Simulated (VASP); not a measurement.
Input of a VASP 6.6.1 run:

Contents of INCAR:

```
  PREC = Accurate
  ENCUT = 600
  EDIFF = 1E-8
  ISMEAR = -1
  SIGMA = 0.15
  LREAL = F
  LASPH = T
  NELM = 60
  ALGO = Normal
  ISIF = 3
  LWAVE = F
  LCHARG = F
  GGA = PS
  NBANDS = 16
  IBRION = 6
  NFREE = 2
  POTIM = 0.015
  NSW = 1
```

File KPOINTS:

```
Automatic mesh
0
Gamma
  14 14 14
```

The input POSCAR:

```
InP
1.0
    0.0000000000      2.6836306170      2.6836306170
    2.6836306170      0.0000000000      2.6836306170
    2.6836306170      2.6836306170      0.0000000000
In P
1 1
Direct
    0.0000000000      0.0000000000      0.0000000000
    0.5000000000      0.5000000000      0.5000000000
```

Potentials or basis: VASP PAW PBE potentials, release 64 (In_d, P).

The run is started by

```bash
$ cat potpaw_PBE.64/In_d/POTCAR potpaw_PBE.64/P/POTCAR > POTCAR
$ mpirun -np 1 vasp_std > vasp.out
```

(1) What does it give for the elastic constants C11, C12, C44?

(2) Estimate the Voigt bulk modulus.

(3) Estimate the highest phonon frequency at Γ, LO-TO splitting left out.

## Answers

(1) 215, 54, 32 GPa.

(2) 108 GPa.

(3) 201 cm⁻¹.

Pressure term: the cell is under a pressure of 5.1 GPa, the mean of the first three numbers on OUTCAR's first "in kB" line. With IBRION = 6, VASP's tables follow a convention in which the nine constants of the upper-left block (C11, C12, …, C33) lack the cell's pressure, while stability, moduli and sound speeds follow from the slopes of stress against strain, which include it. So 5.1 GPa was added to those nine, and the others, such as C44, are unchanged. That makes C11 215 GPa in place of 210, and the Voigt bulk modulus 108 GPa in place of 102.

Caveat: the cell is under stress, which shifts elastic constants; the PAW data sets were made with another functional, which shifts forces and pressure a little.

The PBEsol elastic-constant run behind this (2 atoms in its input) took 63 min on one MPI rank of Intel Xeon Platinum 8488C (Sapphire Rapids). The host was shared with other jobs, which can slow a run.
